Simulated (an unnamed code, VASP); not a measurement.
**Lu2BiN2: VASP beside the unnamed code**

```xyz
5
Lattice="0.0000 3.9443 0.0000 3.9443 0.0000 0.0000 1.9721 1.9721 -6.2981" Properties=species:S:1:pos:R:3 pbc="T T T"
N     3.9443    1.9721   -3.1490
N     1.9721    3.9443   -3.1490
Lu    1.9721    1.9721   -1.9650
Lu    3.9443    3.9443   -4.3331
Bi    0.0000    0.0000    0.0000
```

Alike in both runs: task relaxation of cell and atoms; functional PBE; dispersion D4; k mesh 5 × 5 × 5; no spin polarisation.

```csv
,VASP,unnamed code
version,VASP 6.6.1,unnamed code
potentials or method,"VASP PAW PBE potentials, release 64 (N, Lu, Bi_d)",PAW plane waves
plane-wave cutoff (eV),600,420
occupations,tetrahedron,tetrahedron-uncorrected
valence electrons in the cell,75,75
```

```csv
,VASP,unnamed code,unnamed code less VASP
"gap on the k mesh at the Fermi level, each at its own relaxed structure (eV)",none,none,-
relaxed volume (Å³/atom),18.64,18.59,-0.049
relaxed length of the cell vector where the two differ most in proportion (Å),4.108,4.099,-0.0089
```

A gap of «none» marks a metal or a gap that the smearing closes. The unnamed code's warnings: band table not solved further, forces under tetrahedra.

Spin-orbit coupling is off throughout.

Cost of the runs:

- unnamed code: 64 s of wall time on 1 thread of an Arm Neoverse V2, started by `dft run input.yaml --threads 1 --pin off --max-ram 2560MiB --backend cpu --events-out ev --progress --plain --runs-dir out`.

Each run was timed once on a shared host, so it is rough. The unnamed code's time covers its whole relaxation, of 11 steps. The unnamed code was a development build. These times show the scale of the cost.
